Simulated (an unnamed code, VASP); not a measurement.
One calculation of Ga2AsP, two programs

POSCAR

```
Ga2AsP
1.0
    3.9183897704      0.0000000000      0.0000000000
   -1.9591948852      3.3934250831      0.0000000000
    0.0000000000      0.0000000000      6.4588142234
P As Ga
1 1 2
Direct
    0.6666666667      0.3333333333     -0.0001326267
    0.3333333333      0.6666666667      0.4988408442
    0.6666666667      0.3333333333      0.6329185593
    0.3333333333      0.6666666667      0.1183732232
```

The input INCAR.step1:

```
SYSTEM = Ga2AsP
  PREC = Accurate
  ENCUT = 520
  EDIFF = 1E-5
  ISMEAR = 0
  SIGMA = 0.01
  LREAL = .False.
  LASPH = .True.
  NELM = 100
  ALGO = Normal
  ISIF = 2
  LWAVE = .True.
  GGA = PE
  NBANDS = 26
```

File INCAR.step2:

```
SYSTEM = Ga2AsP
  PREC = Accurate
  ENCUT = 520
  EDIFF = 1E-6
  ISMEAR = 0
  SIGMA = 0.01
  LREAL = .False.
  LASPH = .True.
  NELM = 100
  ALGO = Normal
  ISIF = 2
  LWAVE = .False.
  LCHARG = .True.
  GGA = PE
  LHFCALC = .True.
  AEXX = 0.35
  HFSCREEN = 0.3
  PRECFOCK = Normal
  LELF = .True.
  LVHAR = .True.
  ISTART = 1
  NBANDS = 26
```

Contents of KPOINTS:

```
Automatic mesh
0
Gamma
  6 6 2
  0 0 0
```

Input for the unnamed code:

```yaml
crystal:
  lattice:
    - [3.9183897704, 0.0, 0.0]
    - [-1.9591948852, 3.3934250831, 0.0]
    - [0.0, 0.0, 6.4588142234]
  atoms:
    - { symbol: P, position: [0.6666666667, 0.3333333333, -0.0001326267] }
    - { symbol: As, position: [0.3333333333, 0.6666666667, 0.4988408442] }
    - { symbol: Ga, position: [0.6666666667, 0.3333333333, 0.6329185593] }
    - { symbol: Ga, position: [0.3333333333, 0.6666666667, 0.1183732232] }
kpoints:
  mp_grid: { grid: [6, 6, 2] }
hamiltonian:
  xc: { exchange: pbe, correlation: pbe, exx: { coeff: 0.35, omega: 0.3 } }
scf:
  occupations: { method: fixed }
  n_extra_bands: 5
output:
  forces: true
  stress: true
  eigenvalues: true
```

Alike in both runs: task single point; functional PBE-based screened hybrid; k mesh 6 × 6 × 2; no spin polarisation.

```csv
,VASP,unnamed code
version,VASP 6.6.1,unnamed code
potentials or method,"VASP PAW PBE potentials, release 64 (P, As, Ga_d)",plane waves
plane-wave cutoff (eV),520,420
occupations,"gaussian, width 0.01 eV",fixed
valence electrons in the cell,36,46
```

The unnamed code gave:

```
gap on the k mesh at the Fermi level (eV)                     : 1.75
pressure (GPa)                                                : 0.2
traceless stress, the component that is largest in VASP (GPa) : -0.12
rms of the force components (eV/Å)                            : 0.011
```

Question: Which values does VASP return?

Answer: gap on the k mesh at the Fermi level (eV): 1.76; pressure (GPa): 0.0; traceless stress, the component that is largest in VASP (GPa): -0.12; rms of the force components (eV/Å): 0.012.

VASP's potentials were made for PBE, not for PBE-based screened hybrid. Atom by atom the forces differ by 0.004 eV/Å (rms over components). VASP's potentials hold 36 valence electrons a cell and the unnamed code's 46, so a difference there can come from the potentials and not from the codes. The unnamed code's warnings: stress exchange threshold loose, stress scf threshold loose.

The k mesh is coarse, so the values compare programs but aren't converged.

Run times:

|  | unnamed code | VASP |
| --- | --- | --- |
| wall time | 38 s | not given |
| run on | 4 threads | 1 core |
| processor | not recorded | Intel Xeon 6975P-C (Granite Rapids) |
| launch command | `dft run input.yaml --threads 4 --pin off --max-ram 3686MiB --backend cpu --events-out ev --progress --plain --runs-dir out` | `mpirun -np 1 vasp_std > vasp.out` |

Each run was timed once on a shared host, so it is rough. A run may also have computed things that aren't shown. The unnamed code was a development build. These times show the scale of the cost.
